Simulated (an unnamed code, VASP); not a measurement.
**Te2Mo: VASP beside the unnamed code**

```
Te Mo
1.0
     3.46998    0.00000    0.00000
    -1.73499    3.00509    0.00000
     0.00000    0.00000   25.14172
Te Mo
4 2
Direct
  0.33333 0.66667 0.06518
  0.66667 0.33333 0.79199
  0.66667 0.33333 0.93482
  0.33333 0.66667 0.20801
  0.33333 0.66667 0.86329
  0.66667 0.33333 0.13671
```

Alike in both runs: functional LDA; k mesh 9 × 9 × 2; occupations gaussian, width 0.02 eV; no spin polarisation.

The unnamed code relaxed the structure, and its values are those at the end. VASP's run is a single point on that final structure, the one shown.

```csv
,VASP,unnamed code
version,VASP 6.6.1,unnamed code
potentials or method,"VASP PAW LDA potentials, release 64 (Te, Mo_sv), cutoff 520 eV","scalar-relativistic, plane waves, PAW"
valence electrons in the cell,52,92
```

VASP gave:

| Quantity | Value |
| --- | --- |
| gap on the k mesh at the Fermi level (eV) | 0.96 |
| least direct gap on the mesh (eV) | 1.18 |
| rms of the force components (eV/Å) | 0.027 |

Problem. Estimate the unnamed code's values.

Solution. gap on the k mesh at the Fermi level (eV): 0.98; least direct gap on the mesh (eV): 1.18; rms of the force components (eV/Å): 0.001.

LDA's correlation is that of Perdew and Zunger in VASP and of Perdew and Wang (1992) in the unnamed code. VASP's potentials hold 52 valence electrons a cell and the unnamed code's 92, so a difference there can come from the potentials and not from the codes.

Spin-orbit coupling is off throughout.

Cost of the runs:

- unnamed code: 94 s of wall time on 4 threads of an Arm Neoverse V2, started by `dft run input.yaml --threads 4 --pin off --max-ram 8192MiB --backend cpu --events-out ev --progress --plain --runs-dir out`.

Each time is that of a single run on a shared host, so it is rough. The unnamed code's time covers its whole relaxation, of 18 steps. The unnamed code was a development build. These times show the scale of the cost.
